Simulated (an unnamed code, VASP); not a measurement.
One calculation of Ca2I, two programs

Contents of INCAR:

```
PREC     = Accurate       # precision mode
ENCUT    = 600            # plane-wave cutoff, eV
EDIFF    = 1E-6           # SCF threshold, eV
ISMEAR   = 0              # smearing method
SIGMA    = 0.1            # smearing width, eV
LREAL    = F              # projectors in reciprocal space
LASPH    = T              # aspherical terms in the spheres
NELM     = 100            # most SCF steps
ALGO     = Normal         # electronic algorithm
ISIF     = 3              # what is computed and relaxed
LWAVE    = F              # write WAVECAR
LCHARG   = F              # write CHGCAR
GGA      = PE             # functional
IBRION   = 2              # ionic algorithm
NSW      = 100            # ionic steps
EDIFFG   = -0.01          # ionic threshold
```

KPOINTS

```
Automatic mesh
0
Gamma
  10 10 10
```

The input POSCAR:

```
Ca2I
1.0
    0.0000000000      3.8949057115      3.8949057115
    3.8949057115      0.0000000000      3.8949057115
    3.8949057115      3.8949057115      0.0000000000
Ca I
2 1
Direct
    0.2500000000      0.2500000000      0.2500000000
    0.7500000000      0.7500000000      0.7500000000
    0.0000000000      0.0000000000      0.0000000000
```

Input for the unnamed code:

```yaml
crystal:
  lattice:
    - [0.0, 3.8949057115, 3.8949057115]
    - [3.8949057115, 0.0, 3.8949057115]
    - [3.8949057115, 3.8949057115, 0.0]
  atoms:
    - { symbol: Ca, position: [0.25, 0.25, 0.25] }
    - { symbol: Ca, position: [0.75, 0.75, 0.75] }
    - { symbol: I, position: [0.0, 0.0, 0.0] }
basis:
  ecutwfc: 420
kpoints:
  mp_grid: { grid: [10, 10, 10] }
hamiltonian:
  xc: pbe
scf:
  occupations: { method: gaussian, width: 0.1 }
output:
  forces: true
  stress: true
  eigenvalues: true
  write_density: true
  write_potential: true
  elf: true
  volumetric_format: npy
relax:
  adjacent_minimum: "off"
  f_tol: 0.01
  max_steps: 80
  cell: { stress_tol: 0.05 }
```

Alike in both runs: task relaxation of cell and atoms; functional PBE; k mesh 10 × 10 × 10; occupations gaussian, width 0.1 eV; no spin polarisation.

|  | VASP | unnamed code |
| --- | --- | --- |
| version | VASP 6.6.1 | unnamed code |
| potentials or method | VASP PAW PBE potentials, release 64 (Ca_sv, I) | scalar-relativistic, plane waves, PAW |
| plane-wave cutoff (eV) | 600 | 420 |
| valence electrons in the cell | 27 | 37 |

|  | VASP | unnamed code | unnamed code less VASP |
| --- | --- | --- | --- |
| gap on the k mesh at the Fermi level, each at its own relaxed structure (eV) | none | none | - |
| relaxed volume (Å³/atom) | 40.43 | 40.33 | -0.090 |
| relaxed length of the cell vector where the two differ most in proportion (Å) | 5.556 | 5.552 | -0.0041 |

A gap of «none» marks a metal or a gap that the smearing closes. VASP's potentials hold 27 valence electrons a cell and the unnamed code's 37, so a difference there can come from the potentials and not from the codes.

Neither program's run includes spin-orbit coupling.

Cost of the runs:

- unnamed code: 39 s of wall time on 1 thread of an Intel Xeon Platinum 8259CL (Skylake/Cascade Lake), started by `dft run input.yaml --threads 1 --pin off --max-ram 2560MiB --backend cpu --events-out ev --progress --plain --runs-dir out`.

Each time is that of a single run on a host shared with other jobs, which can slow it. The unnamed code's time covers its whole relaxation, of 4 steps. The unnamed code was a development build. These times show the scale of the cost.
